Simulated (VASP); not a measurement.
# CuO (C2/c) in VASP: further runs

The runs below take CuO through single point, with PBEsol+U.

Program: VASP 6.6.1. These are calculated values, not measurements. Logs are shortened: lines on timing, memory, paths and dates and some standing lists are left out, and cuts for length are marked.

### 1 The cell of the first run

Symmetry: C2/c, No. 15, monoclinic system. Conventional cell: a = 4.684 Å, b = 3.423 Å, c = 5.129 Å, α = 90.00°, β = 99.54°, γ = 90.00°. Cu (site symmetry -1) has 4 O at 1.95 to 1.96 Å within 2.6 Å. O (site symmetry 2) has 6 Cu at 1.95 to 2.78 Å and 6 O at 2.62 to 2.90 Å within 3.0 Å.

### 2 Single point, PBEsol+U, collinear spin

INCAR

```
  PREC = Accurate
  ENCUT = 600
  EDIFF = 1E-6
  ISMEAR = 0
  SIGMA = 0.05
  LREAL = F
  LASPH = T
  NELM = 200
  ALGO = Normal
  ISIF = 2
  LWAVE = F
  LCHARG = F
  ISPIN = 2
  MAGMOM = 1 1 0 0
  LORBIT = 11
  LMAXMIX = 4
  LDAU = T
  LDAUTYPE = 2
  LDAUL = 2 -1
  LDAUU = 6 0
  LDAUJ = 0 0
  LDAUPRINT = 1
  GGA = PS
  NBANDS = 29
  GGA_COMPAT = F
```

KPOINTS

```
Automatic mesh
0
Gamma
  8 8 5
```

POSCAR

```
CuO
1.0
    2.3418496200     -1.7112997200      0.0000000000
    2.3418496200      1.7112997200      0.0000000000
   -0.8500298600      0.0000000000      5.0578691900
Cu O
2 2
Direct
    0.0000000000      0.5000000000      0.0000000000
    0.5000000000      0.0000000000      0.5000000000
    0.5816000000      0.4184000000      0.2500000000
    0.4184000000      0.5816000000      0.7500000000
```

Potentials or basis: VASP PAW PBE potentials, release 64 (Cu, O).

Run with:

```sh
$ cat potpaw_PBE.64/Cu/POTCAR potpaw_PBE.64/O/POTCAR > POTCAR
$ mpirun -np 1 vasp_std > vasp.out
```

OUTCAR:

```text
PREC = Accurate
   ENCUT = 600
   EDIFF = 1E-6
   ISMEAR = 0
   LREAL = F
   LASPH = T
   NELM = 200
   ISIF = 2
   ISPIN = 2
   LORBIT = 11
   GGA = PS

 ion  position               nearest neighbor table
   1  0.000  0.500  0.000-   3 1.95   4 1.95   4 1.96   3 1.96
   2  0.500  0.000  0.500-   4 1.95   3 1.95   4 1.96   3 1.96
   3  0.582  0.418  0.250-   2 1.95   1 1.95   2 1.96   1 1.96
   4  0.418  0.582  0.750-   1 1.95   2 1.95   2 1.96   1 1.96

  LATTYP: Found a base centered monoclinic cell.
 ALAT       =     4.6836992400
 B/A-ratio  =     0.7307470580
 C/A-ratio  =     1.0950319264
 COS(beta)  =    -0.1657365907

  Lattice vectors:

 A1 = (   2.3418496200,  -1.7112997200,   0.0000000000)
 A2 = (   2.3418496200,   1.7112997200,   0.0000000000)
 A3 = (  -0.8500298600,   0.0000000000,   5.0578691900)

Analysis of symmetry for initial positions (statically):
=====================================================================
 Subroutine PRICEL returns:
 Original cell was already a primitive cell.

 Routine SETGRP: Setting up the symmetry group for a
 base centered monoclinic supercell.

 Subroutine GETGRP returns: Found  4 space group operations
 (whereof  2 operations were pure point group operations)
 out of a pool of  4 trial point group operations.

The static configuration has the point symmetry S_2 .
 The point group associated with its full space group is C_2h.

Analysis of symmetry for dynamics (positions and initial velocities):
=====================================================================
 Subroutine PRICEL returns:
 Original cell was already a primitive cell.

 Routine SETGRP: Setting up the symmetry group for a
 base centered monoclinic supercell.

 Subroutine GETGRP returns: Found  4 space group operations
 (whereof  2 operations were pure point group operations)
 out of a pool of  4 trial point group operations.

The dynamic configuration has the point symmetry S_2 .
 The point group associated with its full space group is C_2h.

Analysis of structural, dynamic, and magnetic symmetry:
=====================================================================
 Subroutine PRICEL returns:
 Original cell was already a primitive cell.

 Routine SETGRP: Setting up the symmetry group for a
 base centered monoclinic supercell.

 Subroutine GETGRP returns: Found  4 space group operations
 (whereof  2 operations were pure point group operations)
 out of a pool of  4 trial point group operations.

The overall configuration has the point symmetry S_2 .
 The point group associated with its full space group is C_2h.

 Subroutine INISYM returns: Found  4 space group operations
 (whereof  2 operations are pure point group operations),
 and found     1 'primitive' translations

----------------------------------------------------------------------------------------

                                     Primitive cell

  volume of cell :      40.5399

[... 143 lines left out ...]
 -0.0057 -0.0256  0.0004  1.0110 -0.0118
  0.0011  0.0085 -0.0011 -0.0118  0.9811

spin component  2

  0.9566 -0.0404  0.0091  0.0513 -0.0177
 -0.0404  0.7865  0.0034  0.2633 -0.0873
  0.0091  0.0034  0.9745 -0.0050  0.0003
  0.0513  0.2633 -0.0050  0.5970  0.1241
 -0.0177 -0.0873  0.0003  0.1241  0.9303

 occupancies and eigenvectors

  o =  0.3630  v =  0.0000  0.0000  0.0000  0.0000  0.0000 -0.1133 -0.5519  0.0113  0.7841 -0.2600      0.0000  0.0000  0.0000  0.0000  0.0000  0.0000  0.0000  0.0000  0.0000  0.0000
  o =  0.9588  v =  0.0000  0.0000  0.0000  0.0000  0.0000  0.8506  0.1412 -0.4576  0.2056 -0.0703      0.0000  0.0000  0.0000  0.0000  0.0000  0.0000  0.0000  0.0000  0.0000  0.0000
  o =  0.9660  v =  0.8583  0.1251 -0.4643  0.1760 -0.0320  0.0000  0.0000  0.0000  0.0000  0.0000      0.0000  0.0000  0.0000  0.0000  0.0000  0.0000  0.0000  0.0000  0.0000  0.0000
  o =  0.9711  v =  0.0000  0.0000  0.0000  0.0000  0.0000  0.0475  0.2071  0.2155  0.4314  0.8499      0.0000  0.0000  0.0000  0.0000  0.0000  0.0000  0.0000  0.0000  0.0000  0.0000
  o =  0.9721  v =  0.0000  0.0000  0.0000  0.0000  0.0000 -0.1265  0.7719  0.2394  0.3779 -0.4336      0.0000  0.0000  0.0000  0.0000  0.0000  0.0000  0.0000  0.0000  0.0000  0.0000
  o =  0.9761  v =  0.0278 -0.6567 -0.3244 -0.5872 -0.3435  0.0000  0.0000  0.0000  0.0000  0.0000      0.0000  0.0000  0.0000  0.0000  0.0000  0.0000  0.0000  0.0000  0.0000  0.0000
  o =  0.9771  v = -0.1082  0.4514 -0.0118  0.0146 -0.8855  0.0000  0.0000  0.0000  0.0000  0.0000      0.0000  0.0000  0.0000  0.0000  0.0000  0.0000  0.0000  0.0000  0.0000  0.0000
  o =  0.9798  v =  0.0000  0.0000  0.0000  0.0000  0.0000 -0.4954  0.1914 -0.8287  0.1185  0.1311      0.0000  0.0000  0.0000  0.0000  0.0000  0.0000  0.0000  0.0000  0.0000  0.0000
  o =  0.9823  v = -0.4938  0.1768 -0.8240  0.1382  0.1638  0.0000  0.0000  0.0000  0.0000  0.0000      0.0000  0.0000  0.0000  0.0000  0.0000  0.0000  0.0000  0.0000  0.0000  0.0000
  o =  1.0342  v = -0.0835 -0.5640  0.0069  0.7778 -0.2646  0.0000  0.0000  0.0000  0.0000  0.0000      0.0000  0.0000  0.0000  0.0000  0.0000  0.0000  0.0000  0.0000  0.0000  0.0000

atom =   2  type =  1  l = 2

 onsite density matrix

spin component  1

  0.9706  0.0011 -0.0065  0.0057 -0.0011
  0.0011  0.9948  0.0006  0.0256 -0.0085
 -0.0065  0.0006  0.9781  0.0004 -0.0011
  0.0057  0.0256  0.0004  1.0110 -0.0118
 -0.0011 -0.0085 -0.0011 -0.0118  0.9811

spin component  2

  0.9566 -0.0404 -0.0091 -0.0513  0.0177
 -0.0404  0.7865 -0.0034 -0.2633  0.0873
 -0.0091 -0.0034  0.9745 -0.0050  0.0003
 -0.0513 -0.2633 -0.0050  0.5970  0.1241
  0.0177  0.0873  0.0003  0.1241  0.9303

 occupancies and eigenvectors

  o =  0.3630  v =  0.0000  0.0000  0.0000  0.0000  0.0000  0.1133  0.5519  0.0113  0.7841 -0.2600      0.0000  0.0000  0.0000  0.0000  0.0000  0.0000  0.0000  0.0000  0.0000  0.0000
  o =  0.9588  v =  0.0000  0.0000  0.0000  0.0000  0.0000 -0.8506 -0.1412 -0.4576  0.2056 -0.0703      0.0000  0.0000  0.0000  0.0000  0.0000  0.0000  0.0000  0.0000  0.0000  0.0000
  o =  0.9660  v =  0.8583  0.1251  0.4643 -0.1760  0.0320  0.0000  0.0000  0.0000  0.0000  0.0000      0.0000  0.0000  0.0000  0.0000  0.0000  0.0000  0.0000  0.0000  0.0000  0.0000
  o =  0.9711  v =  0.0000  0.0000  0.0000  0.0000  0.0000 -0.0475 -0.2071  0.2155  0.4314  0.8499      0.0000  0.0000  0.0000  0.0000  0.0000  0.0000  0.0000  0.0000  0.0000  0.0000
  o =  0.9721  v =  0.0000  0.0000  0.0000  0.0000  0.0000  0.1265 -0.7719  0.2394  0.3779 -0.4336      0.0000  0.0000  0.0000  0.0000  0.0000  0.0000  0.0000  0.0000  0.0000  0.0000
  o =  0.9761  v = -0.0278  0.6567 -0.3244 -0.5872 -0.3435  0.0000  0.0000  0.0000  0.0000  0.0000      0.0000  0.0000  0.0000  0.0000  0.0000  0.0000  0.0000  0.0000  0.0000  0.0000
  o =  0.9771  v =  0.1082 -0.4514 -0.0118  0.0146 -0.8855  0.0000  0.0000  0.0000  0.0000  0.0000      0.0000  0.0000  0.0000  0.0000  0.0000  0.0000  0.0000  0.0000  0.0000  0.0000
  o =  0.9798  v =  0.0000  0.0000  0.0000  0.0000  0.0000  0.4954 -0.1914 -0.8287  0.1185  0.1311      0.0000  0.0000  0.0000  0.0000  0.0000  0.0000  0.0000  0.0000  0.0000  0.0000
  o =  0.9823  v = -0.4938  0.1768  0.8240 -0.1382 -0.1638  0.0000  0.0000  0.0000  0.0000  0.0000      0.0000  0.0000  0.0000  0.0000  0.0000  0.0000  0.0000  0.0000  0.0000  0.0000
  o =  1.0342  v =  0.0835  0.5640  0.0069  0.7778 -0.2646  0.0000  0.0000  0.0000  0.0000  0.0000      0.0000  0.0000  0.0000  0.0000  0.0000  0.0000  0.0000  0.0000  0.0000  0.0000

 number of electron      33.9999983 magnetization       2.0001123

 Free energy of the ion-electron system (eV)
  ---------------------------------------------------
  ext. energy  EPLUGINS =         0.00000000
  ---------------------------------------------------
  free energy    TOTEN  =       -17.97737799 eV

  energy without entropy =      -17.97737799  energy(sigma->0) =      -17.97737799

 E-fermi :   5.3550     XC(G=0): -12.1232

 val. band max:        5.0613239870   @ k =   0.5000   0.5000  -0.0000
 cond. band min:       5.5929927256   @ k =  -0.3750   0.3750   0.0000
 fundamental gap:      0.5316687386
 Fermi energy:         5.3549821097

 spin component 1

 k-point     1 :       0.0000    0.0000    0.0000
  band No.  band energies     occupation
      1     -14.2690      1.00000
      2     -12.8562      1.00000
      3      -3.3382      1.00000
      4      -2.7112      1.00000
      5      -2.3352      1.00000
      6      -0.7020      1.00000
[... 1529 lines left out ...]
     28      25.0630      0.00000
     29      26.5212      0.00000

 [... further k-points ...]

------------------------ aborting loop because EDIFF is reached ----------------------------------------

  FORCE on cell =-STRESS in cart. coord.  units (eV):
  Direction    XX          YY          ZZ          XY          YZ          ZX
  --------------------------------------------------------------------------------------
  -------------------------------------------------------------------------------------
  Total       -1.5859428     -0.9323176     -1.5585550      0.0000000      0.0000000      0.3245179
  in kB      -62.6780421    -36.8461216    -61.5956486      0.0000000      0.0000000     12.8252716
  external PRESSURE =     -53.7066041 kB  Pullay stress =       0.0000000 kB

 VOLUME and BASIS-vectors are now :
 -----------------------------------------------------------------------------
  energy-cutoff  :      600.00
  volume of cell :       40.54
      direct lattice vectors                 reciprocal lattice vectors
     2.341849620 -1.711299720  0.000000000     0.213506451 -0.292175587  0.035882078
     2.341849620  1.711299720  0.000000000     0.213506451  0.292175587  0.035882078
    -0.850029860  0.000000000  5.057869190     0.000000000  0.000000000  0.197711717

 POSITION                                       TOTAL-FORCE (eV/Angst)
 -----------------------------------------------------------------------------------
      1.17092      0.85565      0.00000         0.000000      0.000000      0.000000
      0.74591     -0.85565      2.52893         0.000000      0.000000      0.000000
      2.12934     -0.27928      1.26447         0.000000      0.117886      0.000000
      1.70433      0.27928      3.79340        -0.000000     -0.117886      0.000000
 -----------------------------------------------------------------------------------
    total drift:                                0.000000     -0.000000     -0.000000

  FREE ENERGIE OF THE ION-ELECTRON SYSTEM (eV)
  ---------------------------------------------------
  free  energy   TOTEN  =       -17.9773779927 eV

  energy  without entropy=      -17.9773779927  energy(sigma->0) =      -17.97737799

 total charge

# of ion       s       p       d       tot
------------------------------------------
    1        0.380   0.398   9.159   9.936
    2        0.380   0.398   9.159   9.936
    3        1.546   3.427   0.000   4.973
    4        1.546   3.427   0.000   4.973
--------------------------------------------------
tot          3.853   7.649  18.317  29.819

 magnetization (x)

# of ion       s       p       d       tot
------------------------------------------
    1       -0.003   0.003   0.691   0.691
    2       -0.003   0.003   0.691   0.691
    3        0.019   0.255   0.000   0.274
    4        0.019   0.255   0.000   0.274
--------------------------------------------------
tot          0.032   0.517   1.381   1.930
```

Wall time 5.8 min (1 thread of Oxide Virtual Turin-like, shared host); peak memory 0.27 GiB.

Results:

| Quantity | Value |
| --- | --- |
| Free energy | -17.9774 eV |
| Pressure | -5.4 GPa |
| Largest force | 0.118 eV/Å |
| Band gap on the k mesh | 0.53 eV (least direct gap 0.60 eV) |
| Net moment | 2.00 μB per cell |
| Site moments | Cu +0.69; O +0.27 μB |
| Valence electrons inside the program's atomic spheres | Cu 9.94; O 4.97 |

Forces on the atoms (eV/Å):
```
Cu   0.000  0.000  0.000
Cu   0.000  0.000  0.000
O    0.000  0.118  0.000
O    0.000 -0.118  0.000
```

Levels at points of the mesh, in eV from the valence-band top:
Spin up:
| k point | band 16 | band 17 | band 18 | band 19 | band 20 | band 21 |
| --- | --- | --- | --- | --- | --- | --- |
| (0.00, 0.00, 0.00) | -2.09 | -0.63 | -0.14 | 1.70 | 6.43 | 8.30 |
| (0.50, 0.00, 0.00) | -1.99 | -1.04 | -0.75 | 5.18 | 6.70 | 7.24 |
| (0.50, 0.50, 0.00) | -3.10 | -1.76 | 0.00 | 3.75 | 7.24 | 8.95 |
Spin down:
| k point | band 14 | band 15 | band 16 | band 17 | band 18 | band 19 |
| --- | --- | --- | --- | --- | --- | --- |
| (0.00, 0.00, 0.00) | -2.07 | -1.99 | -1.53 | 1.62 | 2.00 | 2.51 |
| (0.50, 0.00, 0.00) | -2.83 | -2.41 | -1.46 | 1.70 | 1.93 | 5.32 |
| (0.50, 0.50, 0.00) | -2.89 | -2.56 | -1.42 | 0.60 | 2.73 | 3.76 |

Eigenvalues of the final occupation matrices:
```
    site  spin  trace               eigenvalues
site 1 d     1   4.94  0.97 0.98 0.98 0.98 1.03
site 1 d     2   4.24  0.36 0.96 0.97 0.97 0.98
site 2 d     1   4.94  0.97 0.98 0.98 0.98 1.03
site 2 d     2   4.24  0.36 0.96 0.97 0.97 0.98
```

Caveat: the cell stands under tension; semilocal functionals underestimate gaps, and a narrow one can read as zero; the PAW data sets were made with another functional, which shifts forces and pressure a little. A k mesh can miss the band edges.

(Continued in part 2 of 2.)
